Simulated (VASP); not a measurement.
# SiC (F-43m) in VASP: notebook, part 2 of 2

VASP 6.6.1. The steps go on from the part before.

### Step 3. Vibrations by perturbation theory, PBEsol

This run uses another cell than the first one, of 10.34 Å³/atom.

The input, INCAR:

```
PREC     = Accurate       # precision mode
ENCUT    = 600            # plane-wave cutoff, eV
EDIFF    = 1E-8           # SCF threshold, eV
ISMEAR   = 0              # smearing method
SIGMA    = 0.01           # smearing width, eV
LREAL    = F              # projectors in reciprocal space
LASPH    = T              # aspherical terms in the spheres
NELM     = 120            # most SCF steps
ALGO     = Normal         # electronic algorithm
ISIF     = 2              # what is computed and relaxed
LWAVE    = F              # write WAVECAR
LCHARG   = F              # write CHGCAR
GGA      = PS             # functional
NBANDS   = 11             # bands
IBRION   = 8              # ionic algorithm
NSW      = 1              # ionic steps
LEPSILON = T              # dielectric tensor by DFPT
GGA_COMPAT= F
```

The input, KPOINTS:

```
Automatic mesh
0
Gamma
  10 10 10
```

The input, POSCAR:

```
SiC
1.0
    0.0000000000      2.1784203317      2.1784203317
    2.1784203317      0.0000000000      2.1784203317
    2.1784203317      2.1784203317      0.0000000000
Si C
1 1
Direct
    0.0000000000      0.0000000000      0.0000000000
    0.2500000000      0.2500000000      0.2500000000
```

Potentials or basis: VASP PAW PBE potentials, release 64 (Si, C).

On the command line:

```sh
$ cat potpaw_PBE.64/Si/POTCAR potpaw_PBE.64/C/POTCAR > POTCAR
$ mpirun -np 1 vasp_std > vasp.out
```

OUTCAR:

```text
PREC = Accurate
   ENCUT = 600
   EDIFF = 1E-8
   ISMEAR = 0
   LREAL = F
   LASPH = T
   NELM = 120
   ISIF = 2
   GGA = PS
   IBRION = 8
   NSW = 1
   LEPSILON = T

 ion  position               nearest neighbor table
   1  0.000  0.000  0.000-   2 1.89   2 1.89   2 1.89   2 1.89
   2  0.250  0.250  0.250-   1 1.89   1 1.89   1 1.89   1 1.89

  LATTYP: Found a face centered cubic cell.
 ALAT       =     4.3568406634

  Lattice vectors:

 A1 = (   0.0000000000,   2.1784203317,   2.1784203317)
 A2 = (   2.1784203317,   0.0000000000,   2.1784203317)
 A3 = (   2.1784203317,   2.1784203317,   0.0000000000)

Analysis of symmetry for initial positions (statically):
=====================================================================
 Subroutine PRICEL returns:
 Original cell was already a primitive cell.

 Routine SETGRP: Setting up the symmetry group for a
 face centered cubic supercell.

 Subroutine GETGRP returns: Found 24 space group operations
 (whereof 24 operations were pure point group operations)
 out of a pool of 48 trial point group operations.

The static configuration has the point symmetry T_d .

Analysis of symmetry for dynamics (positions and initial velocities):
=====================================================================
 Subroutine PRICEL returns:
 Original cell was already a primitive cell.

 Routine SETGRP: Setting up the symmetry group for a
 face centered cubic supercell.

[... 594 lines left out ...]

 PIEZOELECTRIC TENSOR (including local field effects)  for field in x, y, z        (C/m^2)
          XX          YY          ZZ          XY          YZ          ZX
  --------------------------------------------------------------------------------
  x     0.00000     0.00000    -0.00000     0.00000    -0.98772     0.00000
  y     0.00000     0.00000     0.00000     0.00000     0.00000    -0.98772
  z     0.00000     0.00000     0.00000    -0.98772     0.00000     0.00000

 BORN EFFECTIVE CHARGES (including local field effects) (in |e|, cummulative output)
 ---------------------------------------------------------------------------------
 ion    1
    1     2.70395     0.00000     0.00000
    2    -0.00000     2.70395     0.00000
    3     0.00000    -0.00000     2.70395
 ion    2
    1    -2.70395     0.00000     0.00000
    2     0.00000    -2.70395     0.00000
    3     0.00000     0.00000    -2.70395

 INTERNAL STRAIN TENSOR FOR ION    2 for displacements in x,y,z  (eV/Angst):
          X           Y           Z          XY          YZ          ZX
  --------------------------------------------------------------------------------
  x    -0.00000     0.00000     0.00000     0.00000    -8.55502     0.00000
  y     0.00000    -0.00000     0.00000     0.00000     0.00000    -8.55502
  z     0.00000     0.00000    -0.00000    -8.55502     0.00000     0.00000

 SECOND DERIVATIVES (NOT SYMMETRIZED)
 ------------------------------------
               1X          1Y          1Z          2X          2Y          2Z
  1X   -19.200374    0.000000    0.000000   19.200374    0.000000    0.000000
  1Y     0.000000  -19.200374    0.000000    0.000000   19.200374    0.000000
  1Z     0.000000    0.000000  -19.200374    0.000000    0.000000   19.200374
  2X    19.201965    0.000000    0.000000  -19.201965    0.000000    0.000000
  2Y     0.000000   19.201965    0.000000    0.000000  -19.201965    0.000000
  2Z     0.000000    0.000000   19.201965    0.000000    0.000000  -19.201965

 Eigenvectors and eigenvalues of the dynamical matrix
 ----------------------------------------------------

   1 f  =   23.617934 THz   148.395854 2PiTHz  787.809467 cm-1    97.675881 meV
             X         Y         Z           dx          dy          dz
      0.000000  0.000000  0.000000     0.000000    0.547301    0.000000
      1.089210  1.089210  1.089210     0.000000   -0.836936    0.000000
[... 21 lines left out ...]
   6 f/i=    0.000448 THz     0.002817 2PiTHz    0.014954 cm-1     0.001854 meV
             X         Y         Z           dx          dy          dz
      0.000000  0.000000  0.000000     0.000000    0.000000    0.836936
      1.089210  1.089210  1.089210     0.000000    0.000000    0.547301

--------------------------------------------------------------------------------------------------------

 MACROSCOPIC STATIC DIELECTRIC TENSOR IONIC CONTRIBUTION
 ------------------------------------------------------
           3.332585    -0.000000     0.000000
          -0.000000     3.332585    -0.000000
           0.000000    -0.000000     3.332585
 ------------------------------------------------------

 ELASTIC MODULI CONTR FROM IONIC RELAXATION (kBar)
 Direction    XX          YY          ZZ          XY          YZ          ZX
 --------------------------------------------------------------------------------
 XX          -0.0000      0.0000      0.0000      0.0000     -0.0000      0.0000
 YY           0.0000     -0.0000      0.0000      0.0000      0.0000     -0.0000
 ZZ           0.0000      0.0000     -0.0000     -0.0000      0.0000      0.0000
 XY           0.0000      0.0000     -0.0000   -271.3292      0.0000      0.0000
 YZ          -0.0000      0.0000      0.0000      0.0000   -271.3292      0.0000
 ZX           0.0000     -0.0000      0.0000      0.0000      0.0000   -271.3292
 --------------------------------------------------------------------------------

 PIEZOELECTRIC TENSOR IONIC CONTR  for field in x, y, z        (C/m^2)
          XX          YY          ZZ          XY          YZ          ZX
  --------------------------------------------------------------------------------
  x     0.00000     0.00000     0.00000     0.00000     0.89477     0.00000
  y    -0.00000     0.00000     0.00000     0.00000    -0.00000     0.89477
  z     0.00000    -0.00000     0.00000     0.89477     0.00000    -0.00000
```

Wall time 5.9 min (1 thread of Intel Xeon Platinum 8259CL at 2.50GHz (Skylake/Cascade Lake), shared host); peak memory 0.25 GiB.

What came out:

```
Electronic dielectric tensor (diagonal)                 : 7.11
Born charges (mean of the diagonal)                     : Si +2.70; C -2.70 e
Highest phonon frequency at Γ, LO-TO splitting left out : 788 cm⁻¹
```

Phonon frequencies in cm⁻¹ (negative: imaginary):
```csv
q point,frequencies
"(0.000, 0.000, 0.000)",0 0 0 788 788 788
```

Electronic dielectric tensor:
```
7.11 0.00 0.00
0.00 7.11 0.00
0.00 0.00 7.11
```

Born effective charge tensors (e):
atom 1, Si
```
2.70 0.00 0.00
0.00 2.70 0.00
0.00 0.00 2.70
```
atom 2, C
```
-2.70  0.00  0.00
 0.00 -2.70  0.00
 0.00  0.00 -2.70
```

Caveat: the PAW data sets were made with another functional, which shifts forces and pressure a little.
